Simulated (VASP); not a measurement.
# TiPbO3 (P4mm) in VASP: single point with r2SCAN

Aim: the single point of TiPbO3 with r2SCAN.

Program: VASP 6.6.1. These are calculated values, not measurements. Logs are shortened: lines on timing, memory, paths and dates and some standing lists are left out, and cuts for length are marked.

### 1 The cell of the first run

Symmetry: P4mm, No. 99, tetragonal system. Conventional cell: a = 3.880 Å, b = 3.880 Å, c = 4.286 Å, α = 90.00°, β = 90.00°, γ = 90.00°. Within 3.4 Å of Pb (site symmetry 4mm) lie 12 O at 2.51 to 3.32 Å and 4 Ti at 3.38 Å. Ti (site symmetry 4mm) has 5 O at 1.77 to 1.98 Å within 2.4 Å. Within 2.4 Å of O (site symmetry 4mm) lie 1 Ti at 1.77 Å. O (site symmetry 2mm) has 2 Ti at 1.98 Å and 2 Pb at 2.51 Å within 2.6 Å.

### 2 Single point, r2SCAN

The input, INCAR:

```
METAGGA  = R2SCAN         # meta-GGA
ISMEAR   = 0              # smearing method
SIGMA    = 0.03           # smearing width, eV
LWAVE    = F              # write WAVECAR
LCHARG   = F              # write CHGCAR
ISIF     = 2              # what is computed and relaxed
PREC     = Accurate       # precision mode
LASPH    = T              # aspherical terms in the spheres
LREAL    = F              # projectors in reciprocal space
ALGO     = Normal         # electronic algorithm
EDIFF    = 1E-6           # SCF threshold, eV
NELM     = 120            # most SCF steps
GGA_COMPAT= F            
ENCUT    = 580            # plane-wave cutoff, eV
EFERMI   = MIDGAP       
LMIXTAU  = T
```

The input, KPOINTS:

```
k-points
0
Gamma
  6 6 6
```

The input, POSCAR:

```
TiPbO3
1.0
    3.8795519000      0.0000000000      0.0000000000
    0.0000000000      3.8795519000      0.0000000000
    0.0000000000      0.0000000000      4.2858876200
Pb Ti O
1 1 3
Direct
    0.0000000000      0.0000000000      0.1235879500
    0.5000000000      0.5000000000      0.5825144400
    0.5000000000      0.5000000000      0.9957823200
    0.5000000000      0.0000000000      0.4941576500
    0.0000000000      0.5000000000      0.4941576500
```

Potentials or basis: VASP PAW PBE potentials, release 64 (Pb_d, Ti_sv, O).

Launch:

```sh
cat potpaw_PBE.64/Pb_d/POTCAR potpaw_PBE.64/Ti_sv/POTCAR potpaw_PBE.64/O/POTCAR > POTCAR
mpirun -np 1 vasp_std > vasp.out
```

OUTCAR:

```text
METAGGA = R2SCAN
   ISMEAR = 0
   ISIF = 2
   PREC = Accurate
   LASPH = T
   LREAL = F
   EDIFF = 1E-6
   NELM = 120
   ENCUT = 580
   EFERMI = MIDGAP

 Found     40 irreducible k-points:

 Following reciprocal coordinates:
            Coordinates               Weight
  0.000000  0.000000  0.000000      1.000000
  0.166667  0.000000  0.000000      4.000000
  0.333333  0.000000  0.000000      4.000000
  0.500000  0.000000  0.000000      2.000000
  0.166667  0.166667  0.000000      4.000000
  0.333333  0.166667  0.000000      8.000000
   k-points           NKPTS =     40   k-points in BZ     NKDIM =     40   number of bands    NBANDS=     26
   number of dos      NEDOS =    301   number of ions     NIONS =      5
   total plane-waves  NPLWV =  32400
   dimension x,y,z NGX =    30 NGY =   30 NGZ =   36
   dimension x,y,z NGXF=    60 NGYF=   60 NGZF=   72
   ions per type =               1   1   3
   NGX,Y,Z   is equivalent  to a cutoff of  12.86, 12.86, 13.96 a.u.
   NGXF,Y,Z  is equivalent  to a cutoff of  25.71, 25.71, 27.93 a.u.
 SYSTEM =  unknown system
   PREC   = accura    normal or accurate (medium, high low for compatibility)
   ISTART =      0    job   : 0-new  1-cont  2-samecut
   ICHARG =      2    charge: 1-file 2-atom 10-const
   ISPIN  =      1    spin polarized calculation?
   LNONCOLLINEAR =      F non collinear calculations
   LSORBIT =      F    spin-orbit coupling
   LASPH  =      T    aspherical Exc in radial PAW
   ENCUT  =  580.0 eV  42.63 Ry    6.53 a.u.   7.62  7.62  8.42*2*pi/ulx,y,z
   NELM   =    120;   NELMIN=  2; NELMDL= -5     # of ELM steps
   EDIFF  = 0.1E-05   stopping-criterion for ELM
   LREAL  =      F    real-space projection
   EDIFFG = 0.1E-04   stopping-criterion for IOM
   NSW    =      0    number of steps for IOM
   IBRION =     -1    ionic relax: 0-MD 1-quasi-New 2-CG
   NFREE  =      0    steps in history (QN), initial steepest desc. (CG)
   ISIF   =      2    stress and relaxation
   ISYM   =      2    0-nonsym 1-usesym 2-fastsym
   POTIM  = 0.5000    time-step for ionic-motion
   TEBEG  =    0.0;   TEEND  =   0.0 temperature during run

   SCALEE = 1.0000    scale energy and forces
   PSTRESS=    0.0 pullay stress
   NELECT =      44.0000    total number of electrons
   NUPDOWN=      -1.0000    fix difference up-down
   EMIN   =  10.00;   EMAX   =-10.00  energy-range for DOS
   EFERMI =   0.00;   METHOD = MIDGAP
   ISMEAR =     0;   SIGMA  =   0.03  broadening in eV -4-tet -1-fermi 0-gaus
   EFERMI_NEDOS =   21; number of points for ismear=-14 and -15
   IALGO  =     38    algorithm
   IMIX   =      4    mixing-type and parameters
     AMIX     =   0.40;   BMIX     =  1.00
     AMIX_MAG =   1.60;   BMIX_MAG =  1.00
  volume/ion in A,a.u.               =      12.90        87.06
  Fermi-wavevector in a.u.,A,eV,Ry     =   1.441090  2.723265 28.255766  2.076740
  Thomas-Fermi vector in A             =   2.559761
   LORBIT       =      0    0 simple, 1 ext, 2 COOP (PROOUT), +10 PAW based schemes
   METAGGA = R2SCAN    functional components
   LHFCALC =     F    Hartree Fock is set to
   AEXX    =    0.0000 exact exchange contribution
   IVDW    =     0    specifies the selected vdW correction
   LEPSILON=     F    determine dielectric tensor
   LRPA    =     F    only Hartree local field effects (RPA)

   CSHIFT  =0.1000    complex shift for real part using Kramers Kronig

   OMEGAMAX=  -1.0    maximum frequency
 non-spin polarized calculation
 Gauss-broadening in eV      SIGMA  =   0.03
  energy-cutoff  :      580.00
  volume of cell :       64.51
 maximum number of plane-waves:      2065
   NGX = 15   NGY = 15   NGZ = 17

 number of electron      44.0000008 magnetization

 Free energy of the ion-electron system (eV)
  ---------------------------------------------------
  ext. energy  EPLUGINS =         0.00000000
  ---------------------------------------------------
  free energy    TOTEN  =       -99.94103874 eV

  energy without entropy =      -99.94103874  energy(sigma->0) =      -99.94103874

 E-fermi :   6.7203     XC(G=0): -11.8844

 val. band max:        5.6743805843   @ k =   0.5000   0.0000   0.0000
 cond. band min:       7.7661527025   @ k =   0.0000   0.0000   0.5000
 fundamental gap:      2.0917721181
 Fermi energy:         6.7202666434

 k-point     1 :       0.0000    0.0000    0.0000
  band No.  band energies     occupation
      1     -53.4414      2.00000
      2     -28.7626      2.00000
      3     -28.6079      2.00000
      4     -28.6079      2.00000
      5     -13.4915      2.00000
      6     -12.4957      2.00000
[... 18 lines left out ...]
     25       9.0413      0.00000
     26      10.1470      0.00000

 k-point     2 :       0.1667    0.0000    0.0000
  band No.  band energies     occupation
      1     -53.4409      2.00000
      2     -28.7618      2.00000
      3     -28.6272      2.00000
      4     -28.6073      2.00000
      5     -13.3682      2.00000
      6     -12.4768      2.00000
[... 18 lines left out ...]
     25       9.0714      0.00000
     26      10.3817      0.00000

 k-point     3 :       0.3333    0.0000    0.0000
  band No.  band energies     occupation
      1     -53.4400      2.00000
      2     -28.7600      2.00000
      3     -28.6657      2.00000
      4     -28.6060      2.00000
      5     -13.1069      2.00000
      6     -12.4325      2.00000
[... 18 lines left out ...]
     25       9.1393      0.00000
     26      10.1294      0.00000

 k-point     4 :       0.5000    0.0000    0.0000
  band No.  band energies     occupation
      1     -53.4396      2.00000
      2     -28.7589      2.00000
      3     -28.6850      2.00000
      4     -28.6053      2.00000
      5     -12.9685      2.00000
      6     -12.3924      2.00000
[... 18 lines left out ...]
     25       9.2089      0.00000
     26       9.3716      0.00000

 k-point     5 :       0.1667    0.1667    0.0000
  band No.  band energies     occupation
      1     -53.4405      2.00000
      2     -28.7610      2.00000
      3     -28.6266      2.00000
      4     -28.6264      2.00000
      5     -13.2452      2.00000
      6     -12.4576      2.00000
[... 18 lines left out ...]
     25       8.8065      0.00000
     26      10.5363      0.00000

 k-point     6 :       0.3333    0.1667    0.0000
  band No.  band energies     occupation
      1     -53.4396      2.00000
      2     -28.7592      2.00000
      3     -28.6649      2.00000
      4     -28.6251      2.00000
      5     -12.9849      2.00000
      6     -12.4156      2.00000
[... 18 lines left out ...]
     25       9.0034      0.00000
     26      10.2815      0.00000

 [... further k-points ...]

------------------------ aborting loop because EDIFF is reached ----------------------------------------

  FORCE on cell =-STRESS in cart. coord.  units (eV):
  Direction    XX          YY          ZZ          XY          YZ          ZX
  --------------------------------------------------------------------------------------
  -------------------------------------------------------------------------------------
  Total       -0.0212234     -0.0212234     -0.1333473      0.0000000     -0.0000000      0.0000000
  in kB       -0.5271339     -0.5271339     -3.3120041      0.0000000     -0.0000000      0.0000000
  external PRESSURE =      -1.4554239 kB  Pullay stress =       0.0000000 kB

 VOLUME and BASIS-vectors are now :
 -----------------------------------------------------------------------------
  energy-cutoff  :      580.00
  volume of cell :       64.51
      direct lattice vectors                 reciprocal lattice vectors
     3.879551900  0.000000000  0.000000000     0.257761728  0.000000000  0.000000000
     0.000000000  3.879551900  0.000000000     0.000000000  0.257761728  0.000000000
     0.000000000  0.000000000  4.285887620     0.000000000  0.000000000  0.233323897

 POSITION                                       TOTAL-FORCE (eV/Angst)
 -----------------------------------------------------------------------------------
      0.00000      0.00000      0.52968        -0.000000      0.000000      0.016497
      1.93978      1.93978      2.49659         0.000000     -0.000000      0.059576
      1.93978      1.93978      4.26781         0.000000      0.000000     -0.077685
      1.93978      0.00000      2.11790         0.000000      0.000000      0.000806
      0.00000      1.93978      2.11790         0.000000      0.000000      0.000806
 -----------------------------------------------------------------------------------
    total drift:                                0.000000      0.000000      0.007399

  FREE ENERGIE OF THE ION-ELECTRON SYSTEM (eV)
  ---------------------------------------------------
  free  energy   TOTEN  =       -99.9410387367 eV

  energy  without entropy=      -99.9410387367  energy(sigma->0) =      -99.94103874
```

It took 2.5 min on 1 thread of Intel Xeon 6975P-C (Granite Rapids), shared host; peak memory 0.23 GiB.

Results:

| Item | Value |
| --- | --- |
| Free energy | -99.9410 eV |
| Pressure | -0.1 GPa |
| Largest force | 0.078 eV/Å |
| Band gap on the k mesh | 2.09 eV (least direct gap 2.77 eV) |

Forces in eV/Å, atoms in the order of the input:
```
Pb   0.000  0.000  0.016
Ti   0.000  0.000  0.060
O    0.000  0.000 -0.078
O    0.000  0.000  0.001
O    0.000  0.000  0.001
```

Caveat: the PAW data sets were made with another functional, which shifts forces and pressure a little; spin-orbit coupling is left out, which moves the levels of the heavy elements.
